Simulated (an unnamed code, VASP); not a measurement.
# S in VASP and in the unnamed code

Contents of INCAR:

```
SYSTEM = S
  ALGO = Normal
  EDIFF = 1E-6
  EDIFFG = -0.04
  ENCUT = 600
  GGA = PS
  IBRION = 2
  ISIF = 3
  ISMEAR = 0
  LASPH = .True.
  LCHARG = .False.
  LREAL = .False.
  LWAVE = .False.
  NELM = 60
  NSW = 90
  PREC = Accurate
  SIGMA = 0.1
```

Contents of KPOINTS:

```
k-points
0
Gamma
  6 6 6
  0 0 0
```

The input POSCAR:

```
S
1.0
    2.0811871024      1.2015739338      3.8593119614
   -2.0811871024      1.2015739338      3.8593119614
    0.0000000000     -2.4031478676      3.8593119614
S
2
Direct
    0.2275400000      0.2275400000      0.2275400000
    0.7724600000      0.7724600000      0.7724600000
```

Input for the unnamed code:

```yaml
crystal:
  lattice:
    - [2.0811871024, 1.2015739338, 3.8593119614]
    - [-2.0811871024, 1.2015739338, 3.8593119614]
    - [0.0, -2.4031478676, 3.8593119614]
  atoms:
    - { symbol: S, position: [0.22754, 0.22754, 0.22754] }
    - { symbol: S, position: [0.77246, 0.77246, 0.77246] }
basis:
  ecutwfc: 420
kpoints:
  mp_grid: { grid: [6, 6, 6] }
hamiltonian:
  xc: pbesol
scf:
  occupations: { method: gaussian, width: 0.1 }
  lower_state_search: "off"
output:
  forces: true
  stress: true
  eigenvalues: true
relax:
  adjacent_minimum: "off"
  f_tol: 0.04
  max_steps: 70
  cell: { stress_tol: 0.4 }
```

Alike in both runs: task relaxation of cell and atoms; functional PBEsol; k mesh 6 × 6 × 6; occupations gaussian, width 0.1 eV; no spin polarisation.

|  | VASP | unnamed code |
| --- | --- | --- |
| version | VASP 6.6.1 | unnamed code |
| potentials or method | VASP PAW PBE potentials, release 64 (S), cutoff 600 eV | scalar-relativistic, plane waves, PAW |
| valence electrons in the cell | 12 | 12 |

|  | VASP | unnamed code | unnamed code less VASP |
| --- | --- | --- | --- |
| gap on the k mesh at the Fermi level, each at its own relaxed structure (eV) | none | none | - |
| relaxed volume (Å³/atom) | 16.52 | 20.18 | +3.665 |
| relaxed cell length with the largest relative difference (Å) | 3.556 | 3.841 | +0.2855 |

VASP's potentials were made for PBE, not for PBEsol. A gap of «none» marks a metal or a gap that the smearing closes. One of these differences is far larger than is usual between the two programs; its cause wasn't traced.

Noted on VASP's run: the volume moved by over 15 %.

How long it took:

|  | VASP | unnamed code |
| --- | --- | --- |
| wall time | not given | 2.4 s |
| run on | 1 core | 4 threads |
| processor | Intel Xeon Platinum 8559C (Emerald Rapids) | not recorded |
| launch command | `mpirun -np 1 vasp_std > vasp.out` | `dft run input.yaml --threads 4 --pin off --max-ram 8192MiB --backend cpu --events-out ev --progress --plain --runs-dir out` |

Each time is that of a single run on a shared host, so it is rough. The unnamed code's time covers its whole relaxation, of 11 steps. The unnamed code was a development build.
